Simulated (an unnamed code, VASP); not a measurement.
# AlGaN2: VASP beside the unnamed code

INCAR

```
SYSTEM = AlGaN2
  PREC = Accurate
  ENCUT = 600
  EDIFF = 1E-6
  ISMEAR = 0
  SIGMA = 0.05
  LREAL = .FALSE.
  LASPH = .TRUE.
  NELM = 120
  ALGO = Normal
  ISIF = 2
  LWAVE = .FALSE.
  LCHARG = .TRUE.
  LELF = .TRUE.
  LVHAR = .TRUE.
  NBANDS = 51
  GGA_COMPAT = .FALSE.
```

The input KPOINTS:

```
regular mesh
0
G
  7 7 2
  0 0 0
```

POSCAR

```
AlGaN2
1.0
   -3.1152864692      0.0000000000      0.0000000000
    0.0000000000     -3.1152864692      0.0000000000
    0.0000000000     -0.9345859408     13.1529905387
Al Ga N
3 3 6
Direct
    0.5000000000      0.4629900000      0.1233666667
    0.5000000000      0.3629900000      0.4567000000
    0.5000000000      0.2629900000      0.7900333333
    1.0000000000      0.9129900000      0.2900333333
    1.0000000000      0.8129900000      0.6233666667
    1.0000000000      0.7129900000      0.9567000000
    0.5000000000      0.9389848675      0.2033837749
    0.5000000000      0.8389848675      0.5367171082
    0.5000000000      0.7389848675      0.8700504416
    0.0000000000      0.4869951325      0.0433495584
    0.0000000000      0.3869951325      0.3766828918
    0.0000000000      0.2869951325      0.7100162251
```

Input for the unnamed code:

```yaml
crystal:
  lattice:
    - [-3.1152864692, 0.0, 0.0]
    - [0.0, -3.1152864692, 0.0]
    - [0.0, -0.9345859408, 13.1529905387]
  atoms:
    - { symbol: Al, position: [0.5, 0.46299, 0.1233666667] }
    - { symbol: Al, position: [0.5, 0.36299, 0.4567] }
    - { symbol: Al, position: [0.5, 0.26299, 0.7900333333] }
    - { symbol: Ga, position: [1.0, 0.91299, 0.2900333333] }
    - { symbol: Ga, position: [1.0, 0.81299, 0.6233666667] }
    - { symbol: Ga, position: [1.0, 0.71299, 0.9567] }
    - { symbol: "N", position: [0.5, 0.9389848675, 0.2033837749] }
    - { symbol: "N", position: [0.5, 0.8389848675, 0.5367171082] }
    - { symbol: "N", position: [0.5, 0.7389848675, 0.8700504416] }
    - { symbol: "N", position: [0.0, 0.4869951325, 0.0433495584] }
    - { symbol: "N", position: [0.0, 0.3869951325, 0.3766828918] }
    - { symbol: "N", position: [0.0, 0.2869951325, 0.7100162251] }
basis:
  ecutwfc: 420
kpoints:
  mp_grid: { grid: [7, 7, 2] }
hamiltonian:
  xc: lda
scf:
  occupations: { method: gaussian, width: 0.05 }
output:
  forces: true
  stress: true
  eigenvalues: true
```

Alike in both runs: task single point; functional LDA; k mesh 7 × 7 × 2; occupations gaussian, width 0.05 eV; no spin polarisation.

```csv
,VASP,unnamed code
version,VASP 6.6.1,unnamed code
potentials or method,"VASP PAW LDA potentials, release 64 (Al, Ga_d, N)","scalar-relativistic, plane waves, PAW"
plane-wave cutoff (eV),600,420
valence electrons in the cell,78,78
```

|  | VASP | unnamed code | unnamed code less VASP |
| --- | --- | --- | --- |
| gap on the k mesh at the Fermi level (eV) | 2.77 | 2.76 | -0.008 |
| least direct gap on the mesh (eV) | 2.77 | 2.76 | -0.008 |
| pressure (GPa) | 26.5 | 25.5 | -0.98 |
| traceless stress, the component that is largest in VASP (GPa) | 35.00 | 34.66 | -0.342 |
| rms of the force components (eV/Å) | 10.657 | 10.533 | -0.1235 |

LDA's correlation is that of Perdew and Zunger in VASP and of Perdew and Wang (1992) in the unnamed code. Atom by atom the forces differ by 0.124 eV/Å (rms over components).

Run times:

|  | VASP | unnamed code |
| --- | --- | --- |
| wall time | not given | 21 s |
| run on | 1 core | 2 threads |
| processor | virtual AMD Turin | Intel Xeon at 2.5 GHz (Skylake/Cascade Lake) |
| launch command | `mpirun -np 1 vasp_std > vasp.out` | `dft run input.yaml --threads 2 --pin off --max-ram 5120MiB --backend cpu --events-out ev --progress --plain --runs-dir out` |

Each run was timed once on a shared host, so it is rough. A run may also have computed things that aren't shown. The unnamed code was a development build. These times show the scale of the cost.
